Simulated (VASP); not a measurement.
# InSe in VASP: single point with PBE+D3(BJ)

Aim: the single point of InSe with PBE+D3(BJ).

Everything below comes from runs of VASP 6.6.1. Logs are shortened: lines on timing, memory, paths and dates and some standing lists are left out, and cuts for length are marked.

### Step 1. The cell of the first run

The cell holds a slab with vacuum, 4 atoms: a = 4.027 Å, b = 4.027 Å, c = 34.000 Å, α = 90.00°, β = 90.00°, γ = 120.00°.

### Step 2. Single point, PBE+D3(BJ)

INCAR

```
ALGO = Normal
DIPOL = 0.5 0.5 0.500
EDIFF = 1E-6
ENCUT = 400
GGA = PE
GGA_COMPAT = F
IDIPOL = 3
ISIF = 2
ISMEAR = -4
IVDW = 12
LASPH = T
LCHARG = T
LDIPOL = T
LELF = T
LREAL = F
LVACPOTAV = T
LVHAR = T
LWAVE = F
NBANDS = 27
NELM = 120
NELMDL = -8
PREC = Accurate
SIGMA = 0.02
```

KPOINTS

```
k-points
0
Gamma
  15 15 1
```

POSCAR

```
InSe
1.0
    4.0270303251      0.0000000000      0.0000000000
   -2.0135151626      3.4875105633      0.0000000000
    0.0000000000      0.0000000000     34.0000000000
In Se
2 2
Direct
    0.0000000000      0.0000000000      0.5411060957
    0.0000000000      0.0000000000      0.4588939043
    0.3333333333      0.6666666667      0.5792118161
    0.3333333333      0.6666666667      0.4207881839
```

Potentials or basis: VASP PAW PBE potentials, release 64 (In_d, Se).

Command:

```bash
> cat potpaw_PBE.64/In_d/POTCAR potpaw_PBE.64/Se/POTCAR > POTCAR
> mpirun -np 1 vasp_std > vasp.out
```

OUTCAR:

```text
EDIFF = 1E-6
   ENCUT = 400
   GGA = PE
   ISIF = 2
   ISMEAR = -4
   IVDW = 12
   LASPH = T
   LREAL = F
   NELM = 120
   NELMDL = -8
   PREC = Accurate
 IVDW          = 12

 ion  position               nearest neighbor table
   1  0.000  0.000  0.541-   3 2.66   3 2.66   3 2.66   2 2.80
   2  0.000  0.000  0.459-   4 2.66   4 2.66   4 2.66   1 2.80
   3  0.333  0.667  0.579-   1 2.66   1 2.66   1 2.66
   4  0.333  0.667  0.421-   2 2.66   2 2.66   2 2.66

  LATTYP: Found a hexagonal cell.
 ALAT       =     4.0270303251
 C/A-ratio  =     8.4429461055

  Lattice vectors:

 A1 = (   4.0270303251,   0.0000000000,   0.0000000000)
 A2 = (  -2.0135151626,   3.4875105633,   0.0000000000)
 A3 = (   0.0000000000,   0.0000000000,  34.0000000000)

Analysis of symmetry for initial positions (statically):
=====================================================================
 Subroutine PRICEL returns:
 Original cell was already a primitive cell.

 Routine SETGRP: Setting up the symmetry group for a
 hexagonal supercell.

 Subroutine GETGRP returns: Found 12 space group operations
 (whereof 12 operations were pure point group operations)
 out of a pool of 24 trial point group operations.

The static configuration has the point symmetry D_3h.

Analysis of symmetry for dynamics (positions and initial velocities):
=====================================================================
 Subroutine PRICEL returns:
 Original cell was already a primitive cell.

 Routine SETGRP: Setting up the symmetry group for a
 hexagonal supercell.

 Subroutine GETGRP returns: Found 12 space group operations
 (whereof 12 operations were pure point group operations)
 out of a pool of 24 trial point group operations.

The dynamic configuration has the point symmetry D_3h.

 Subroutine INISYM returns: Found 12 space group operations
 (whereof 12 operations are pure point group operations),
 and found     1 'primitive' translations

----------------------------------------------------------------------------------------

                                     Primitive cell

  volume of cell :     477.5066

  direct lattice vectors                    reciprocal lattice vectors
     4.027030325  0.000000000  0.000000000     0.248321944  0.143368741  0.000000000
    -2.013515163  3.487510563  0.000000000     0.000000000  0.286737483  0.000000000
     0.000000000  0.000000000 34.000000000     0.000000000  0.000000000  0.029411765

  length of vectors
     4.027030325  4.027030325 34.000000000     0.286737483  0.286737483  0.029411765

  position of ions in fractional coordinates (direct lattice)
     0.000000000  0.000000000  0.541106096
     0.000000000  0.000000000  0.458893904
     0.333333333  0.666666667  0.579211816
     0.333333333  0.666666667  0.420788184

  ion indices of the primitive-cell ions
   primitive index   ion index
                 1           1
                 2           2
                 3           3
                 4           4

----------------------------------------------------------------------------------------

 KPOINTS: k-points

Automatic generation of k-mesh.
 Grid dimensions read from file:
 generate k-points for:   15   15    1

 Generating k-lattice:

  Cartesian coordinates                     Fractional coordinates (reciprocal lattice)
     0.016554796  0.009557916  0.000000000     0.066666667  0.000000000  0.000000000
     0.000000000  0.019115832  0.000000000     0.000000000  0.066666667  0.000000000
     0.000000000  0.000000000  0.029411765     0.000000000  0.000000000  1.000000000

  Length of vectors
     0.019115832  0.019115832  0.029411765

  Shift w.r.t. Gamma in fractional coordinates (k-lattice)
     0.000000000  0.000000000  0.000000000

 TETIRR: Found    118 inequivalent tetrahedra from     1350

 Subroutine IBZKPT returns following result:
 ===========================================

 Found     27 irreducible k-points:

 Following reciprocal coordinates:
            Coordinates               Weight
  0.000000  0.000000  0.000000      1.000000
  0.066667 -0.000000  0.000000      6.000000
  0.133333 -0.000000  0.000000      6.000000
  0.200000 -0.000000  0.000000      6.000000
  0.266667 -0.000000  0.000000      6.000000
  0.333333 -0.000000  0.000000      6.000000
[... 16 lines left out ...]
  0.333333  0.200000  0.000000     12.000000
  0.400000  0.200000  0.000000      6.000000
 [... further k-points ...]
   k-points           NKPTS =     27   k-points in BZ     NKDIM =     27   number of bands    NBANDS=     27
   number of dos      NEDOS =    301   number of ions     NIONS =      4
   total plane-waves  NPLWV = 175616
   dimension x,y,z NGX =    28 NGY =   28 NGZ =  224
   dimension x,y,z NGXF=    56 NGYF=   56 NGZF=  448
   ions per type =               2   2
   NGX,Y,Z   is equivalent  to a cutoff of  11.56, 11.56, 10.95 a.u.
   NGXF,Y,Z  is equivalent  to a cutoff of  23.12, 23.12, 21.91 a.u.
 SYSTEM =  unknown system
   PREC   = accura    normal or accurate (medium, high low for compatibility)
   ISTART =      0    job   : 0-new  1-cont  2-samecut
   ICHARG =      2    charge: 1-file 2-atom 10-const
   ISPIN  =      1    spin polarized calculation?
   LNONCOLLINEAR =      F non collinear calculations
   LSORBIT =      F    spin-orbit coupling
   LASPH  =      T    aspherical Exc in radial PAW
   ENCUT  =  400.0 eV  29.40 Ry    5.42 a.u.   6.57  6.57 55.45*2*pi/ulx,y,z
   NELM   =    120;   NELMIN=  2; NELMDL= -8     # of ELM steps
   EDIFF  = 0.1E-05   stopping-criterion for ELM
   LREAL  =      F    real-space projection
   EDIFFG = 0.1E-04   stopping-criterion for IOM
   NSW    =      0    number of steps for IOM
   IBRION =     -1    ionic relax: 0-MD 1-quasi-New 2-CG
   NFREE  =      0    steps in history (QN), initial steepest desc. (CG)
   ISIF   =      2    stress and relaxation
   ISYM   =      2    0-nonsym 1-usesym 2-fastsym
   POTIM  = 0.5000    time-step for ionic-motion
   TEBEG  =    0.0;   TEEND  =   0.0 temperature during run
   PSTRESS=    0.0 pullay stress
   NELECT =      38.0000    total number of electrons
   NUPDOWN=      -1.0000    fix difference up-down
   EMIN   =  10.00;   EMAX   =-10.00  energy-range for DOS
   EFERMI =   0.00;   METHOD = LEGACY
   ISMEAR =    -4;   SIGMA  =   0.02  broadening in eV -4-tet -1-fermi 0-gaus
   EFERMI_NEDOS =   21; number of points for ismear=-14 and -15
   IALGO  =     38    algorithm
   IMIX   =      4    mixing-type and parameters
     AMIX     =   0.40;   BMIX     =  1.00
     AMIX_MAG =   1.60;   BMIX_MAG =  1.00
  volume/ion in A,a.u.               =     119.38       805.59
  Fermi-wavevector in a.u.,A,eV,Ry     =   0.704168  1.330684  6.746483  0.495852
  Thomas-Fermi vector in A             =   1.789336
   LORBIT       =      0    0 simple, 1 ext, 2 COOP (PROOUT), +10 PAW based schemes
   GGA     = PE    functional components
   LHFCALC =     F    Hartree Fock is set to
   AEXX    =    0.0000 exact exchange contribution
   IVDW    =    12    specifies the selected vdW correction
   LEPSILON=     F    determine dielectric tensor
   LRPA    =     F    only Hartree local field effects (RPA)
 non-spin polarized calculation
 Fermi weights with tetrahedron method witout Bloechl corrections
  energy-cutoff  :      400.00
  volume of cell :      477.51
 maximum number of plane-waves:      8779
 NGX is ok and might be reduce to    28
   NGX = 13   NGY = 13   NGZ =111

 dipolmoment           0.000000      0.000000      0.000000 electrons x Angstroem

 number of electron      38.0000002 magnetization

 dipolmoment           0.000000      0.000000     -0.000000 electrons x Angstroem

 Free energy of the ion-electron system (eV)
  ---------------------------------------------------
  ext. energy  EPLUGINS =         0.00000000
  ---------------------------------------------------
  free energy    TOTEN  =       -14.20369105 eV

  energy without entropy =      -14.20369105  energy(sigma->0) =      -14.20369105

 E-fermi :  -3.6757     XC(G=0):  -2.5101

 val. band max:       -3.7115863870   @ k =   0.1333   0.0667   0.0000
 cond. band min:      -2.0931402355   @ k =   0.0000   0.0000   0.0000
 fundamental gap:      1.6184461515
 Fermi energy:        -3.6757076877

 k-point     1 :       0.0000    0.0000    0.0000
  band No.  band energies     occupation
      1     -17.7202      2.00000
      2     -17.5373      2.00000
      3     -17.5373      2.00000
      4     -17.4552      2.00000
      5     -17.4552      2.00000
      6     -17.4477      2.00000
[... 19 lines left out ...]
     26       2.3314      0.00000
     27       2.5103      0.00000

 k-point     2 :       0.0667   -0.0000    0.0000
  band No.  band energies     occupation
      1     -17.7197      2.00000
      2     -17.5527      2.00000
      3     -17.5366      2.00000
      4     -17.4721      2.00000
      5     -17.4521      2.00000
      6     -17.4489      2.00000
[... 19 lines left out ...]
     26       2.3874      0.00000
     27       2.4319      0.00000

 k-point     3 :       0.1333   -0.0000    0.0000
  band No.  band energies     occupation
      1     -17.7198      2.00000
      2     -17.5911      2.00000
      3     -17.5349      2.00000
      4     -17.5161      2.00000
      5     -17.4521      2.00000
      6     -17.4433      2.00000
[... 19 lines left out ...]
     26       2.2530      0.00000
     27       2.5478      0.00000

 k-point     4 :       0.2000   -0.0000    0.0000
  band No.  band energies     occupation
      1     -17.7262      2.00000
      2     -17.6336      2.00000
      3     -17.5723      2.00000
      4     -17.5336      2.00000
      5     -17.4569      2.00000
      6     -17.4303      2.00000
[... 19 lines left out ...]
     26       2.3763      0.00000
     27       2.8109      0.00000

 k-point     5 :       0.2667   -0.0000    0.0000
  band No.  band energies     occupation
      1     -17.7494      2.00000
      2     -17.6585      2.00000
      3     -17.6275      2.00000
      4     -17.5332      2.00000
      5     -17.4624      2.00000
      6     -17.4155      2.00000
[... 19 lines left out ...]
     26       2.6076      0.00000
     27       3.1835      0.00000

 k-point     6 :       0.3333   -0.0000    0.0000
  band No.  band energies     occupation
      1     -17.7835      2.00000
      2     -17.6738      2.00000
      3     -17.6646      2.00000
      4     -17.5337      2.00000
      5     -17.4676      2.00000
      6     -17.4014      2.00000
[... 444 lines left out ...]
      1     -17.7838      2.00000
      2     -17.6781      2.00000
      3     -17.6657      2.00000
      4     -17.5417      2.00000
      5     -17.4592      2.00000
      6     -17.4085      2.00000
[... 19 lines left out ...]
     26       3.3087      0.00000
     27       3.5387      0.00000

 k-point    22 :       0.2667    0.2000    0.0000
  band No.  band energies     occupation
      1     -17.8068      2.00000
      2     -17.7058      2.00000
      3     -17.6650      2.00000
      4     -17.5461      2.00000
      5     -17.4585      2.00000
      6     -17.4035      2.00000
[... 19 lines left out ...]
     26       3.6983      0.00000
     27       3.7529      0.00000

 k-point    23 :       0.3333    0.2000    0.0000
  band No.  band energies     occupation
      1     -17.8222      2.00000
      2     -17.7234      2.00000
      3     -17.6636      2.00000
      4     -17.5492      2.00000
      5     -17.4578      2.00000
      6     -17.4002      2.00000
[... 19 lines left out ...]
     26       3.9290      0.00000
     27       3.9379      0.00000

 k-point    24 :       0.4000    0.2000    0.0000
  band No.  band energies     occupation
      1     -17.8276      2.00000
      2     -17.7295      2.00000
      3     -17.6630      2.00000
      4     -17.5504      2.00000
      5     -17.4575      2.00000
      6     -17.3990      2.00000
[... 19 lines left out ...]
     26       3.9806      0.00000
     27       4.3724      0.00000

 [... further k-points ...]

------------------------ aborting loop because EDIFF is reached ----------------------------------------

 Edisp (eV)   -0.88573

 E8    (eV) :    -0.4273

  FORCE on cell =-STRESS in cart. coord.  units (eV):
  Direction    XX          YY          ZZ          XY          YZ          ZX
  --------------------------------------------------------------------------------------
  -------------------------------------------------------------------------------------
  Total      -0.01280    -0.01280    -0.02051     0.00000     0.00000    -0.00000
  in kB      -0.04295    -0.04295    -0.06881     0.00000     0.00000    -0.00000
  external pressure =       -0.05 kB  Pullay stress =        0.00 kB

 VOLUME and BASIS-vectors are now :
 -----------------------------------------------------------------------------
  energy-cutoff  :      400.00
  volume of cell :      477.51
      direct lattice vectors                 reciprocal lattice vectors
     4.027030325  0.000000000  0.000000000     0.248321944  0.143368741  0.000000000
    -2.013515163  3.487510563  0.000000000     0.000000000  0.286737483  0.000000000
     0.000000000  0.000000000 34.000000000     0.000000000  0.000000000  0.029411765

 POSITION                                       TOTAL-FORCE (eV/Angst)
 -----------------------------------------------------------------------------------
      0.00000      0.00000     18.39761        -0.000000      0.000000     -0.015369
      0.00000      0.00000     15.60239        -0.000000      0.000000      0.015369
     -0.00000      2.32501     19.69320         0.000000     -0.000000      0.012263
     -0.00000      2.32501     14.30680         0.000000     -0.000000     -0.012263
 -----------------------------------------------------------------------------------
    total drift:                                0.000001     -0.000000     -0.000000

  FREE ENERGIE OF THE ION-ELECTRON SYSTEM (eV)
  ---------------------------------------------------
  free  energy   TOTEN  =       -15.0894165815 eV

  energy  without entropy=      -15.0894165815  energy(sigma->0) =      -15.08941658

 vacuum level on the upper side and lower side of the slab         2.281         2.281
```

It took 7.2 min on 1 thread of AMD EPYC 7R43 (Zen 3), shared host; peak memory 0.52 GiB.

Results:

- Free energy: -15.0894 eV
- Largest force: 0.015 eV/Å
- Band gap on the k mesh: 1.62 eV (least direct gap 1.69 eV)
- Dispersion energy per atom: -0.221 eV

Forces on the atoms (eV/Å):
```
In   0.000  0.000 -0.015
In   0.000  0.000  0.015
Se   0.000  0.000  0.012
Se   0.000  0.000 -0.012
```

Levels at points of the mesh, in eV from the valence-band top:
```tsv
k point	band 17	band 18	band 19	band 20	band 21	band 22
(0.00, 0.00, 0.00)	-0.38	-0.38	-0.07	1.62	2.84	5.08
```

Caveat: spin-orbit coupling is left out, which moves the levels of the heavy elements.
